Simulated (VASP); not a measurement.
# Ni in VASP: notebook

Runs on Ni. Level: PBEsol. Tasks: single point.

All numbers are computed with VASP 6.6.1; they aren't measurements. Logs are shortened: lines on timing, memory, paths and dates and some standing lists are left out, and cuts for length are marked.

## 1. The cell of the first run

The structure is cubic, space group Fm-3m (No. 225). Conventional cell: a = 3.458 Å, b = 3.458 Å, c = 3.458 Å, α = 90.00°, β = 90.00°, γ = 90.00°. Ni (site symmetry m-3m) has 12 Ni at 2.45 Å within 3.2 Å.

## 2. Single point, PBEsol

Input file INCAR:

```
SYSTEM = Ni
  PREC = Accurate
  ENCUT = 600
  EDIFF = 1E-6
  ISMEAR = 0
  SIGMA = 0.1
  LREAL = .False.
  LASPH = .True.
  NELM = 120
  ALGO = Normal
  ISIF = 2
  LWAVE = .False.
  LCHARG = .False.
  GGA = PS
  NBANDS = 11
  GGA_COMPAT = .False.
```

Input file KPOINTS:

```
regular mesh
0
Gamma
  8 8 8
  0 0 0
```

Input file POSCAR:

```
Ni
1.0
    0.0000000000      1.7292007403      1.7292007403
    1.7292007403      0.0000000000      1.7292007403
    1.7292007403      1.7292007403      0.0000000000
Ni
1
Direct
    0.5000000000      0.5000000000      0.5000000000
```

Potentials or basis: VASP PAW PBE potentials, release 64 (Ni).

Command:

```
$ cat potpaw_PBE.64/Ni/POTCAR > POTCAR
$ mpirun -np 1 vasp_std > vasp.out
```

OUTCAR:

```text
SYSTEM = Ni
   PREC = Accurate
   ENCUT = 600
   EDIFF = 1E-6
   ISMEAR = 0
   LREAL = .False.
   LASPH = .True.
   NELM = 120
   ISIF = 2
   GGA = PS

 ion  position               nearest neighbor table
   1  0.500  0.500  0.500-

  LATTYP: Found a face centered cubic cell.
 ALAT       =     3.4584014806

  Lattice vectors:

 A1 = (   0.0000000000,   1.7292007403,   1.7292007403)
 A2 = (   1.7292007403,   0.0000000000,   1.7292007403)
 A3 = (   1.7292007403,   1.7292007403,   0.0000000000)

Analysis of symmetry for initial positions (statically):
=====================================================================
 Subroutine PRICEL returns:
 Original cell was already a primitive cell.

 Routine SETGRP: Setting up the symmetry group for a
 face centered cubic supercell.

 Subroutine GETGRP returns: Found 48 space group operations
 (whereof 48 operations were pure point group operations)
 out of a pool of 48 trial point group operations.

The static configuration has the point symmetry O_h .

Analysis of symmetry for dynamics (positions and initial velocities):
=====================================================================
 Subroutine PRICEL returns:
 Original cell was already a primitive cell.

 Routine SETGRP: Setting up the symmetry group for a
 face centered cubic supercell.

 Subroutine GETGRP returns: Found 48 space group operations
 (whereof 48 operations were pure point group operations)
 out of a pool of 48 trial point group operations.

The dynamic configuration has the point symmetry O_h .

 Subroutine INISYM returns: Found 48 space group operations
 (whereof 48 operations are pure point group operations),
 and found     1 'primitive' translations

----------------------------------------------------------------------------------------

                                     Primitive cell

  volume of cell :      10.3411

  direct lattice vectors                    reciprocal lattice vectors
     0.000000000  1.729200740  1.729200740    -0.289150929  0.289150929  0.289150929
     1.729200740  0.000000000  1.729200740     0.289150929 -0.289150929  0.289150929
     1.729200740  1.729200740  0.000000000     0.289150929  0.289150929 -0.289150929

  length of vectors
     2.445459139  2.445459139  2.445459139     0.500824100  0.500824100  0.500824100

  position of ions in fractional coordinates (direct lattice)
     0.500000000  0.500000000  0.500000000

  ion indices of the primitive-cell ions
   primitive index   ion index
                 1           1

----------------------------------------------------------------------------------------

 KPOINTS: regular mesh

Automatic generation of k-mesh.
 Grid dimensions read from file:
 generate k-points for:    8    8    8

 Generating k-lattice:

  Cartesian coordinates                     Fractional coordinates (reciprocal lattice)
    -0.036143866  0.036143866  0.036143866     0.125000000  0.000000000  0.000000000
     0.036143866 -0.036143866  0.036143866     0.000000000  0.125000000  0.000000000
     0.036143866  0.036143866 -0.036143866     0.000000000  0.000000000  0.125000000

  Length of vectors
     0.062603012  0.062603012  0.062603012

  Shift w.r.t. Gamma in fractional coordinates (k-lattice)
     0.000000000  0.000000000  0.000000000

 Subroutine IBZKPT returns following result:
 ===========================================

 Found     29 irreducible k-points:

 Following reciprocal coordinates:
            Coordinates               Weight
  0.000000  0.000000  0.000000      1.000000
  0.125000  0.000000  0.000000      8.000000
  0.250000  0.000000  0.000000      8.000000
  0.375000  0.000000  0.000000      8.000000
  0.500000  0.000000  0.000000      4.000000
  0.125000  0.125000  0.000000      6.000000
[... 16 lines left out ...]
  0.500000  0.250000  0.125000     48.000000
 -0.375000  0.250000  0.125000     24.000000
 [... further k-points ...]
   k-points           NKPTS =     29   k-points in BZ     NKDIM =     29   number of bands    NBANDS=     11
   number of dos      NEDOS =    301   number of ions     NIONS =      1
   total plane-waves  NPLWV =   8000
   dimension x,y,z NGX =    20 NGY =   20 NGZ =   20
   dimension x,y,z NGXF=    40 NGYF=   40 NGZF=   40
   ions per type =               1
   NGX,Y,Z   is equivalent  to a cutoff of  13.60, 13.60, 13.60 a.u.
   NGXF,Y,Z  is equivalent  to a cutoff of  27.19, 27.19, 27.19 a.u.
 SYSTEM =  Ni
   PREC   = accura    normal or accurate (medium, high low for compatibility)
   ISTART =      0    job   : 0-new  1-cont  2-samecut
   ICHARG =      2    charge: 1-file 2-atom 10-const
   ISPIN  =      1    spin polarized calculation?
   LNONCOLLINEAR =      F non collinear calculations
   LSORBIT =      F    spin-orbit coupling
   LASPH  =      T    aspherical Exc in radial PAW
   ENCUT  =  600.0 eV  44.10 Ry    6.64 a.u.   4.88  4.88  4.88*2*pi/ulx,y,z
   NELM   =    120;   NELMIN=  2; NELMDL= -5     # of ELM steps
   EDIFF  = 0.1E-05   stopping-criterion for ELM
   LREAL  =      F    real-space projection
   EDIFFG = 0.1E-04   stopping-criterion for IOM
   NSW    =      0    number of steps for IOM
   IBRION =     -1    ionic relax: 0-MD 1-quasi-New 2-CG
   NFREE  =      0    steps in history (QN), initial steepest desc. (CG)
   ISIF   =      2    stress and relaxation
   ISYM   =      2    0-nonsym 1-usesym 2-fastsym
   POTIM  = 0.5000    time-step for ionic-motion
   TEBEG  =    0.0;   TEEND  =   0.0 temperature during run
   PSTRESS=    0.0 pullay stress
   NELECT =      10.0000    total number of electrons
   NUPDOWN=      -1.0000    fix difference up-down
   EMIN   =  10.00;   EMAX   =-10.00  energy-range for DOS
   EFERMI =   0.00;   METHOD = LEGACY
   ISMEAR =     0;   SIGMA  =   0.10  broadening in eV -4-tet -1-fermi 0-gaus
   EFERMI_NEDOS =   21; number of points for ismear=-14 and -15
   IALGO  =     38    algorithm
   IMIX   =      4    mixing-type and parameters
     AMIX     =   0.40;   BMIX     =  1.00
     AMIX_MAG =   1.60;   BMIX_MAG =  1.00
  volume/ion in A,a.u.               =      10.34        69.79
  Fermi-wavevector in a.u.,A,eV,Ry     =   1.618898  3.059273 35.658556  2.620830
  Thomas-Fermi vector in A             =   2.713086
   LORBIT       =      0    0 simple, 1 ext, 2 COOP (PROOUT), +10 PAW based schemes
   GGA     = PS    functional components
   LHFCALC =     F    Hartree Fock is set to
   AEXX    =    0.0000 exact exchange contribution
   IVDW    =     0    specifies the selected vdW correction
   LEPSILON=     F    determine dielectric tensor
   LRPA    =     F    only Hartree local field effects (RPA)
 non-spin polarized calculation
 Gauss-broadening in eV      SIGMA  =   0.10
  energy-cutoff  :      600.00
  volume of cell :       10.34
 maximum number of plane-waves:       360
   NGX =  9   NGY =  9   NGZ =  9

 number of electron      10.0000000 magnetization

 number of electron       9.9999994 magnetization

 Free energy of the ion-electron system (eV)
  ---------------------------------------------------
  ext. energy  EPLUGINS =         0.00000000
  ---------------------------------------------------
  free energy    TOTEN  =        -6.06596194 eV

  energy without entropy =       -6.04513582  energy(sigma->0) =       -6.05554888

 E-fermi :   9.7362     XC(G=0): -13.7407

 val. band max:        9.7342997417   @ k =   0.5000   0.1250   0.0000
 cond. band min:       9.7402568945   @ k =  -0.3750   0.3750   0.1250
 fundamental gap:      0.0059571527
 Fermi energy:         9.7361587532

 k-point     1 :       0.0000    0.0000    0.0000
  band No.  band energies     occupation
      1       0.4984      2.00000
      2       7.7263      2.00000
      3       7.7263      2.00000
      4       7.7263      2.00000
      5       8.9278      2.00000
      6       8.9278      2.00000
      7      33.9973      0.00000
      8      38.2885      0.00000
      9      38.2885      0.00000
     10      38.2885      0.00000
     11      41.4478      0.00000

 k-point     2 :       0.1250    0.0000    0.0000
  band No.  band energies     occupation
      1       1.1250      2.00000
      2       7.5592      2.00000
      3       7.8569      2.00000
      4       7.8569      2.00000
      5       8.8811      2.00000
      6       8.8811      2.00000
      7      31.3258      0.00000
      8      35.1786      0.00000
      9      37.3196      0.00000
     10      37.3196      0.00000
     11      42.4441      0.00000

 k-point     3 :       0.2500    0.0000    0.0000
  band No.  band energies     occupation
      1       2.8209      2.00000
      2       7.3189      2.00000
      3       7.9479      2.00000
      4       7.9479      2.00000
      5       9.0264      2.00000
      6       9.0264      2.00000
      7      24.9153      0.00000
      8      34.1629      0.00000
      9      36.2293      0.00000
     10      36.2293      0.00000
     11      41.8583      0.00000

 k-point     4 :       0.3750    0.0000    0.0000
  band No.  band energies     occupation
      1       4.5649      2.00000
      2       7.7793      2.00000
      3       7.7793      2.00000
      4       8.0001      2.00000
      5       9.4836      1.99964
      6       9.4836      1.99964
      7      19.1847      0.00000
      8      32.9766      0.00000
      9      35.6418      0.00000
     10      35.6418      0.00000
     11      39.3165      0.00000
[... 239 lines left out ...]
 k-point    22 :       0.3750    0.2500    0.1250
  band No.  band energies     occupation
      1       4.1391      2.00000
      2       6.7958      2.00000
      3       7.6995      2.00000
      4       8.6661      2.00000
      5       8.7276      2.00000
      6       9.8397      0.14308
      7      25.7738      0.00000
      8      26.4932      0.00000
      9      32.0267      0.00000
     10      36.5133      0.00000
     11      39.8133      0.00000

 k-point    23 :       0.5000    0.2500    0.1250
  band No.  band energies     occupation
      1       5.5980      2.00000
      2       6.8328      2.00000
      3       7.3167      2.00000
      4       8.4943      2.00000
      5       9.3704      2.00000
      6      11.3733      0.00000
      7      20.2207      0.00000
      8      25.8955      0.00000
      9      29.1288      0.00000
     10      36.8118      0.00000
     11      40.6494      0.00000

 k-point    24 :      -0.3750    0.2500    0.1250
  band No.  band energies     occupation
      1       5.9517      2.00000
      2       6.8117      2.00000
      3       7.5430      2.00000
      4       8.3544      2.00000
      5       9.6322      1.85849
      6      13.5179      0.00000
      7      16.4990      0.00000
      8      26.4144      0.00000
      9      27.4829      0.00000
     10      36.3713      0.00000
     11      40.7102      0.00000

 [... further k-points ...]

------------------------ aborting loop because EDIFF is reached ----------------------------------------

  FORCE on cell =-STRESS in cart. coord.  units (eV):
  Direction    XX          YY          ZZ          XY          YZ          ZX
  --------------------------------------------------------------------------------------
  -------------------------------------------------------------------------------------
  Total        0.0006205      0.0006205      0.0006205     -0.0000000      0.0000000     -0.0000000
  in kB        0.0961287      0.0961287      0.0961287     -0.0000000      0.0000000     -0.0000000
  external PRESSURE =       0.0961287 kB  Pullay stress =       0.0000000 kB

 VOLUME and BASIS-vectors are now :
 -----------------------------------------------------------------------------
  energy-cutoff  :      600.00
  volume of cell :       10.34
      direct lattice vectors                 reciprocal lattice vectors
     0.000000000  1.729200740  1.729200740    -0.289150929  0.289150929  0.289150929
     1.729200740  0.000000000  1.729200740     0.289150929 -0.289150929  0.289150929
     1.729200740  1.729200740  0.000000000     0.289150929  0.289150929 -0.289150929

 POSITION                                       TOTAL-FORCE (eV/Angst)
 -----------------------------------------------------------------------------------
      1.72920      1.72920      1.72920         0.000000      0.000000      0.000000
 -----------------------------------------------------------------------------------
    total drift:                                0.000000      0.000000      0.000000

  FREE ENERGIE OF THE ION-ELECTRON SYSTEM (eV)
  ---------------------------------------------------
  free  energy   TOTEN  =        -6.0659619353 eV

  energy  without entropy=       -6.0451358161  energy(sigma->0) =       -6.05554888
```

Wall time 5.7 s (1 thread of Intel Xeon 8481C, shared host); peak memory 0.12 GiB.

What came out:

| Item | Value |
| --- | --- |
| Free energy | -6.0660 eV |
| Pressure | 0.0 GPa |
| Band gap on the k mesh | zero (bands 5 and 6 overlap by 1.03 eV) |

Caveat: the k points lie up to 0.39 Å⁻¹ apart, too coarse for converged energies and pressures of a metal; the PAW data sets were made with another functional, which shifts forces and pressure a little; the run has no spin polarisation. Spin polarisation is off, so any magnetic state and its effect on volume and gap are missing.

## 3. Single point, PBEsol, collinear spin, ferromagnetic start

Input file INCAR:

```
SYSTEM = Ni
PREC = Accurate
ENCUT = 520
EDIFF = 1E-7
ISMEAR = 0
SIGMA = 0.1
LREAL = .FALSE.
LASPH = .TRUE.
NELM = 150
ALGO = Normal
ISIF = 2
LWAVE = .FALSE.
LCHARG = .FALSE.
ISPIN = 2
MAGMOM = 0.67 0.67 0.67 0.67
LORBIT = 11
LMAXMIX = 4
GGA = PS
NBANDS = 32
```

Input file KPOINTS:

```
regular mesh
0
G
  6 6 4
  0 0 0
```

Input file POSCAR:

```
Ni
1.0
    1.7308866289     -1.7275634025      0.0000000000
    1.7308866289      1.7275634025      0.0000000000
    0.0000000000      0.0000000000      6.9312095647
Ni
4
Direct
    0.7500276198      0.2499723802      0.1249953276
    0.7499723802      0.2500276198      0.6249953276
    0.2499723802      0.7500276198      0.8750046724
    0.2500276198      0.7499723802      0.3750046724
```

Potentials or basis: VASP PAW PBE potentials, release 64 (Ni).

Command:

```
$ cat potpaw_PBE.64/Ni/POTCAR > POTCAR
$ mpirun -np 1 vasp_std > vasp.out
```

It took 2.2 min on 1 thread of Oxide Virtual Turin-like, shared host; peak memory 0.16 GiB.

Results (log left out):

```yaml
Free_energy: -24.6007 eV
Pressure: 0.0 GPa
Net_moment: 2.47 μB per cell
Site_moments: Ni +0.62 μB
Valence_electrons_inside_the_program's_atomic_spheres: Ni 9.40
```

Stress tensor (GPa, compression positive):
```
-0.12  0.00  0.00
 0.00  0.17  0.00
 0.00  0.00 -0.17
```

Levels at points of the mesh, in eV from the Fermi level:
Spin up:
```csv
k point,band 18,band 19,band 20,band 21,band 22,band 23,band 24,band 25
"(0.00, 0.00, 0.00)",-1.26,-0.90,-0.90,-0.51,-0.42,-0.41,2.44,9.65
"(0.50, 0.00, 0.00)",-0.56,-0.52,-0.52,-0.38,-0.38,1.13,1.13,6.04
"(0.50, 0.50, 0.00)",-0.35,-0.35,-0.35,2.48,2.52,8.01,8.01,8.05
"(0.00, 0.00, 0.50)",-0.81,-0.81,-0.81,-0.62,-0.62,-0.27,-0.27,13.87
"(0.50, 0.00, 0.50)",-0.86,-0.86,-0.86,0.84,0.84,0.84,0.84,7.90
"(0.50, 0.50, 0.50)",-0.35,-0.35,-0.35,4.47,4.47,4.51,4.51,9.86
```
Spin down:
| k point | band 18 | band 19 | band 20 | band 21 | band 22 | band 23 |
| --- | --- | --- | --- | --- | --- | --- |
| (0.00, 0.00, 0.00) | -0.63 | -0.25 | -0.25 | 0.15 | 0.43 | 0.44 |
| (0.50, 0.00, 0.00) | -0.41 | 0.19 | 0.19 | 0.21 | 0.21 | 1.66 |
| (0.50, 0.50, 0.00) | 0.42 | 0.43 | 0.44 | 2.46 | 2.51 | 8.20 |
| (0.00, 0.00, 0.50) | -0.08 | 0.01 | 0.01 | 0.01 | 0.01 | 0.04 |
| (0.50, 0.00, 0.50) | -0.10 | -0.10 | -0.10 | 1.32 | 1.32 | 1.32 |
| (0.50, 0.50, 0.50) | 0.42 | 0.42 | 0.42 | 4.66 | 4.66 | 4.70 |

Caveat: the k points lie up to 0.43 Å⁻¹ apart; the PAW data sets were made with another functional, which shifts forces and pressure a little.

## 4. Single point, PBEsol, collinear spin, ferromagnetic start

This run uses another cell than the first one, of 10.38 Å³/atom.

Input file INCAR:

```
SYSTEM = Ni
  PREC = Accurate
  ENCUT = 520
  EDIFF = 1E-6
  ISMEAR = 0
  SIGMA = 0.1
  LREAL = .False.
  LASPH = .True.
  NELM = 150
  ALGO = Normal
  ISIF = 2
  LWAVE = .False.
  LCHARG = .False.
  ISPIN = 2
  MAGMOM = 0.73
  LORBIT = 11
  LMAXMIX = 4
  GGA = PS
  NBANDS = 15
```

Input file KPOINTS:

```
regular mesh
0
Gamma
  28 28 28
  0 0 0
```

Input file POSCAR:

```
Ni
1.0
    0.0000000000      1.7313022896      1.7313022896
    1.7313022896      0.0000000000      1.7313022896
    1.7313022896      1.7313022896      0.0000000000
Ni
1
Direct
    0.0000000000      0.0000000000      0.0000000000
```

Command:

```
$ cat potpaw_PBE.64/Ni/POTCAR > POTCAR
$ mpirun -np 1 vasp_std > vasp.out
```

Wall time 5.1 min (1 thread of Oxide Virtual Turin-like, shared host); peak memory 0.21 GiB.

The run converged. Its results:

- Free energy: -6.1396 eV
- Pressure: -0.1 GPa
- Net moment: 0.60 μB per cell
- Site moments: Ni +0.61 μB
- Valence electrons inside the program's atomic spheres: Ni 9.40

Levels at points of the mesh, in eV from the Fermi level:
Spin up:
| k point | band 2 | band 3 | band 4 | band 5 | band 6 | band 7 | band 8 | band 9 |
| --- | --- | --- | --- | --- | --- | --- | --- | --- |
| (0.00, 0.00, 0.00) | -2.54 | -2.54 | -2.54 | -1.29 | -1.29 | 24.10 | 28.31 | 28.31 |
| (0.50, 0.00, 0.00) | -2.53 | -2.53 | -0.57 | -0.57 | -0.43 | 5.99 | 22.57 | 25.44 |
| (0.50, 0.50, 0.00) | -4.44 | -0.52 | -0.42 | -0.42 | 2.42 | 9.63 | 15.21 | 15.21 |
Spin down:
| k point | band 2 | band 3 | band 4 | band 5 | band 6 | band 7 | band 8 | band 9 |
| --- | --- | --- | --- | --- | --- | --- | --- | --- |
| (0.00, 0.00, 0.00) | -1.84 | -1.84 | -1.84 | -0.70 | -0.70 | 23.99 | 28.31 | 28.31 |
| (0.50, 0.00, 0.00) | -1.93 | -1.93 | -0.46 | 0.16 | 0.16 | 6.40 | 22.47 | 25.54 |
| (0.50, 0.50, 0.00) | -3.87 | 0.09 | 0.39 | 0.39 | 2.41 | 9.89 | 15.24 | 15.24 |

Caveat: the PAW data sets were made with another functional, which shifts forces and pressure a little.

## 5. Overview

| spin | cell | k mesh | cutoff (eV) | gap on the mesh (eV) | pressure (GPa) | moment (μB) |
| --- | --- | --- | --- | --- | --- | --- |
| off | a = 2.445 Å, angles 60.0°, 1 atom, atomic positions A | 8 × 8 × 8 | 600 | none | 0.0 | - |
| collinear, ferromagnetic start | a = 2.445, b = 2.445, c = 6.931 Å, angles 90.0, 90.0, 89.9°, 4 atoms, atomic positions B | 6 × 6 × 4 | 520 | none | 0.0 | 2.47 |
| collinear, ferromagnetic start | a = 2.448 Å, angles 60.0°, 1 atom, atomic positions A | 28 × 28 × 28 | 520 | none | -0.1 | 0.60 |

Alike in all rows: task single point; level PBEsol; potentials or basis VASP PAW PBE potentials, release 64 (Ni); smearing gaussian 0.1 eV.

Caveats: some runs use coarse meshes; the PAW data sets were made with another functional, which shifts forces and pressure a little.

Total energies depend on the potentials used, so only differences within one code and one set of settings carry meaning.
